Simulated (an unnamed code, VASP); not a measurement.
## One calculation of ZnS, two programs

```
Zn S
1.0
     1.92275   -3.33029    0.00000
     0.00000    0.00000   -6.30533
    11.53648    6.66059    0.00000
Zn S
8 8
Direct
  0.50000 0.99478 0.08333
  0.00000 0.99478 0.33333
  0.50000 0.99478 0.58333
  0.00000 0.99478 0.83333
  0.00000 0.49478 0.16667
  0.50000 0.49478 0.41667
  0.00000 0.49478 0.66667
  0.50000 0.49478 0.91667
  0.50000 0.62022 0.08333
  0.00000 0.62022 0.33333
  0.50000 0.62022 0.58333
  0.00000 0.62022 0.83333
  0.00000 0.12022 0.16667
  0.50000 0.12022 0.41667
  0.00000 0.12022 0.66667
  0.50000 0.12022 0.91667
```

Alike in both runs: task single point; functional PBE; k mesh 7 × 4 × 2; occupations gaussian, width 0.05 eV; no spin polarisation.

|  | VASP | unnamed code |
| --- | --- | --- |
| version | VASP 6.6.1 | unnamed code |
| potentials or method | VASP PAW PBE potentials, release 64 (Zn, S) | scalar-relativistic, plane waves, PAW |
| plane-wave cutoff (eV) | 520 | 420 |
| valence electrons in the cell | 144 | 144 |

```csv
,VASP,unnamed code,unnamed code less VASP
gap on the k mesh at the Fermi level (eV),2.08,2.08,-0.004
least direct gap on the mesh (eV),2.08,2.08,-0.004
pressure (GPa),0.1,0.0,-0.14
```

How long it took:

|  | VASP | unnamed code |
| --- | --- | --- |
| wall time | not given | 52 s |
| run on | 1 MPI rank | 2 threads |
| processor | AMD EPYC 7R13 (Zen 3) | Intel Xeon Platinum 8259CL (Skylake/Cascade Lake) |
| GPUs | 1 NVIDIA H100 GPU | none |
| launch command | `mpirun -np 1 vasp_std > vasp.out` | `dft run input.yaml --threads 2 --pin off --max-ram 5120MiB --backend cpu --events-out ev --progress --plain --runs-dir out` |

Each run was timed once on a shared host, so it is rough. A run may also have computed things that aren't shown. The unnamed code was a development build.
